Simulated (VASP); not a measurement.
Set up this calculation in VASP 6.6.1, as the native input.

| Item | Value |
| --- | --- |
| Task | single point |
| Functional | PBEsol |
| Potentials or basis | VASP PAW PBE potentials, release 64 (Zr_sv, O) |
| Cutoff | 520 eV |
| k mesh | 1 × 1 × 1 |
| Occupations | fermi-dirac, width 0.05 eV |
| Spin | collinear spin, zero start |
| Dipole correction | no |
| Further INCAR settings | LREAL = Auto; ALGO = Normal; EDIFF = 1e-06; NBANDS = 229 |

The structure of Zr16O33 (a cell with a defect) lies in POSCAR:

```
Zr16O33
1.0
   -5.1477000000     -5.2096000000      0.0000000000
    5.1477000000     -5.2096000000      0.0000000000
   -1.7027320000      0.0000000000     10.4955770000
Zr O
16 33
Direct
    0.3184989353      0.6298272318      0.1090745178
    0.8632010022      0.5841270076      0.1484148990
    0.6520967657      0.3864858511      0.3961954641
    0.1310298385      0.4058443937      0.3557593832
    0.3271439879      0.6090123389      0.6019583297
    0.8661093356      0.6078425993      0.6607735811
    0.6654438876      0.4135065117      0.8968539795
    0.1316088678      0.3920205855      0.8613342554
    0.8356113436      0.1143848174      0.1108466928
    0.3700095741      0.0879142588      0.1391633828
    0.1714097217      0.8752925203      0.3934133397
    0.6260425037      0.9069350761      0.3502904128
    0.8389806272      0.1287520202      0.5966036932
    0.3791775592      0.0893612922      0.6362203812
    0.1628176431      0.8704862574      0.9062293574
    0.6175445169      0.9287354278      0.8560463136
    0.2958871198      0.3635493052      0.1546365674
    0.6103941938      0.5589278271      0.0891899512
    0.7350078332      0.6430826152      0.3356937880
    0.3918939580      0.4521631673      0.3790072713
    0.8990141300      0.3515617300      0.2329076334
    0.0984231977      0.6472770480      0.0178741960
    0.1441202623      0.6421013286      0.2756494474
    0.8921406271      0.3535788139      0.4879483996
    0.2977043134      0.3433813745      0.6544375788
    0.5992479008      0.5088602074      0.5943455991
    0.6810432945      0.6528786957      0.8338464860
    0.3833697918      0.4606105522      0.9070201667
    0.8479464992      0.3289768730      0.7349953223
    0.0781446648      0.6567678045      0.5212671966
    0.0874922431      0.6296453490      0.7688476775
    0.8903767742      0.3527129064      0.9921512652
    0.7859529554      0.8737905949      0.1877933914
    0.1262358426      0.0295534695      0.0797002394
    0.2077685612      0.1403195838      0.3271759142
    0.9122148914      0.9660099244      0.4114685643
    0.4082575479      0.8472707077      0.2279912767
    0.5965155163      0.1476491029      0.0146061527
    0.6080937591      0.1640192630      0.2423973451
    0.4083080293      0.8370850911      0.4735423312
    0.8561084696      0.9089022798      0.7156538416
    0.1198939724      0.0471438040      0.5773098516
    0.2123877048      0.1331474610      0.8368286946
    0.8641107857      0.9535719539      0.9308683077
    0.3863136276      0.8280598368      0.7294024902
    0.6086818107      0.1563097434      0.4923407260
    0.5846689677      0.1186863763      0.7447803965
    0.4164651467      0.8506570892      0.9820041337
    0.7377912025      0.8546727103      0.6163453424
```

One way to write it, as run:

INCAR

```
SYSTEM = Zr16O33
  ALGO = Normal
  EDIFF = 1E-6
  ENCUT = 520
  GGA = PS
  GGA_COMPAT = .False.
  ISIF = 2
  ISMEAR = -1
  ISPIN = 2
  LASPH = .True.
  LCHARG = .True.
  LELF = .True.
  LMAXMIX = 4
  LORBIT = 11
  LREAL = Auto
  LVHAR = .True.
  LWAVE = .False.
  MAGMOM = 0 0 0 0 0 0 0 0 0 0 0 0 0 0 0 0 0 0 0 0 0 0 0 0 0 0 0 0 0 0 0 0 0 0 0 0 0 0 0 0 0 0 0 0 0 0 0 0 0
  NBANDS = 229
  NELM = 200
  PREC = Accurate
  SIGMA = 0.05
```

KPOINTS

```
k-points
0
Gamma
  1 1 1
  0 0 0
```

Potentials or basis: VASP PAW PBE potentials, release 64 (Zr_sv, O).

The run is started by

```bash
$ cat potpaw_PBE.64/Zr_sv/POTCAR potpaw_PBE.64/O/POTCAR > POTCAR
$ mpirun -np 1 vasp_gam > vasp.out
```

It gave:

| Quantity | Value |
| --- | --- |
| Pressure | 3.4 GPa |
| Largest force | 5.009 eV/Å |
| Band gap on the k mesh | 3.09 eV |
| Net moment | 0.00 μB per cell |
| Valence electrons inside the program's atomic spheres | Zr 9.79, 9.72, 9.70, 9.76, 9.63, 9.62, 9.73, 9.71, 9.75, 9.78, 9.60, 9.87 (each value once); O 5.04, 5.07, 5.06, 5.08, 5.11, 5.14, 5.01, 5.09, 5.05, 4.99, 5.12, 5.10, 4.97 (each value once) |

Caveat: the k points lie up to 0.86 Å⁻¹ apart; the PAW data sets were made with another functional, which shifts forces and pressure a little.

It took 9.4 min on 1 thread of Oxide Virtual Turin-like Processor (shared host), peak memory 0.67 GiB.
